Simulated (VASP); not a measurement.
Wanted: the native input for a VASP 6.6.1 run.

```
Task                   : relaxation of cell and atoms
Functional             : PBEsol
Potentials or basis    : VASP PAW PBE potentials, release 64 (Hf_pv, C)
Cutoff                 : 600 eV
k mesh                 : 20 × 20 × 20
Occupations            : gaussian, width 0.1 eV
Spin                   : no spin polarisation
Dipole correction      : no
Further INCAR settings : ALGO = Normal; EDIFF = 1e-07; IBRION = 2; EDIFFG = -0.003; NSW = 80; ISIF = 3
```

The structure of HfC lies in POSCAR:

```
HfC
1.0
    0.0000000000      2.3200000000      2.3200000000
    2.3200000000      0.0000000000      2.3200000000
    2.3200000000      2.3200000000      0.0000000000
Hf C
1 1
Direct
    0.0000000000      0.0000000000      0.0000000000
    0.5000000000      0.5000000000      0.5000000000
```

The input as run:

INCAR

```
SYSTEM = HfC
ALGO = Normal
EDIFF = 1E-7
EDIFFG = -0.003
ENCUT = 600
GGA = PS
GGA_COMPAT = .False.
IBRION = 2
ISIF = 3
ISMEAR = 0
LASPH = .True.
LCHARG = .False.
LREAL = .False.
LWAVE = .False.
NELM = 120
NELMIN = 4
NSW = 80
PREC = Accurate
SIGMA = 0.1
```

KPOINTS

```
k-points
0
Gamma
  20 20 20
  0 0 0
```

Potentials or basis: VASP PAW PBE potentials, release 64 (Hf_pv, C).

Command:

```sh
$ cat potpaw_PBE.64/Hf_pv/POTCAR potpaw_PBE.64/C/POTCAR > POTCAR
$ mpirun -np 1 vasp_std > vasp.out
```

Results of the run:

```json
{
 "Relaxed volume": "12.20 Å³/atom",
 "Relaxed cell": "a = 3.256 Å, b = 3.256 Å, c = 3.256 Å, α = 60.00°, β = 60.00°, γ = 60.00°",
 "Space group after relaxing (to 0.1 Å)": "Fm-3m (No. 225)",
 "Energy gained by relaxing": "5.1 meV/atom",
 "Ionic steps": "6",
 "Pressure after relaxing": "0.0 GPa",
 "Band gap on the k mesh": "zero (bands 7 and 8 overlap by 1.47 eV)"
}
```

Caveat: the PAW data sets were made with another functional, which shifts forces and pressure a little; spin-orbit coupling is left out, which moves the levels of the heavy elements.

Wall time 5.2 min on 1 thread of Intel(R) Xeon(R) Processor (Emerald Rapids) (shared host), peak memory 0.26 GiB.
